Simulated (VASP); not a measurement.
A run of VASP 6.6.1 is set up as follows.

Contents of INCAR:

```
SYSTEM = Mo
  PREC = Accurate
  ENCUT = 520
  EDIFF = 1E-6
  ISMEAR = 0
  SIGMA = 0.15
  LREAL = .False.
  LASPH = .True.
  NELM = 80
  ALGO = Fast
  ISIF = 2
  LWAVE = .False.
  LCHARG = .False.
  GGA = PS
  NBANDS = 13
```

Contents of KPOINTS:

```
Automatic mesh
0
Gamma
  22 22 22
  0 0 0
```

The input POSCAR:

```
Mo
1.0
   -1.5317250000      1.5710000000      1.5710000000
    1.5317250000     -1.5710000000      1.5710000000
    1.5317250000      1.5710000000     -1.5710000000
Mo
1
Direct
    0.0000000000      0.0000000000      0.0000000000
```

Potentials or basis: VASP PAW PBE potentials, release 64 (Mo_sv).

Command:

```console
$ cat potpaw_PBE.64/Mo_sv/POTCAR > POTCAR
$ mpirun -np 1 vasp_std > vasp.out
```

(1) What does it give for the band gap on the k mesh?

(2) Estimate the pressure.

Results:

(1) zero (bands 7 and 8 overlap by 5.53 eV).

(2) 4.5 GPa.

Caveat: the cell differs from its parent crystal (strain -0.0250 x Voigt [1, 0, 0, 0, 0, 0]); the stress differs along the axes, from 2 to 10 GPa; the PAW data sets were made with another functional, which shifts forces and pressure a little.

Run time: the PBEsol single point behind this needed 62 s on one MPI rank of AMD EPYC 9R45 (Zen 5). The host was shared with other jobs, which can slow a run.
